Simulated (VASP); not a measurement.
**Br: single point with PBE**

The system is Br.

```
Br
1.0
    -2.36695    2.36695    1.21629
     2.36695   -2.36695    1.21629
     2.36695    2.36695   -1.21629
Br
2
Direct
  0.62500 0.87500 0.75000
  0.37500 0.12500 0.25000
```

```
Program             : VASP 6.6.1
Task                : single point
Functional          : PBE
Potentials or basis : VASP PAW PBE potentials, release 64 (Br)
Cutoff              : 520 eV
k mesh              : 13 × 13 × 13
Occupations         : fermi-dirac, width 0.1 eV
Spin                : no spin polarisation
```

| Property | Result |
| --- | --- |
| Pressure | 126.2 GPa |
| Band gap on the k mesh | zero (bands 7 and 8 overlap by 6.27 eV) |

Levels at points of the mesh, in eV from the Fermi level:
```
           k point  band 5  band 6  band 7  band 8  band 9  band 10
(0.00, 0.00, 0.00)   -0.15    0.39    0.39    2.23    2.43     7.36
```

It took 28 s on 1 thread of Intel Xeon 8481C, with other jobs on the host, peak memory 0.2 GiB.

Caveat: the cell stands under pressure.
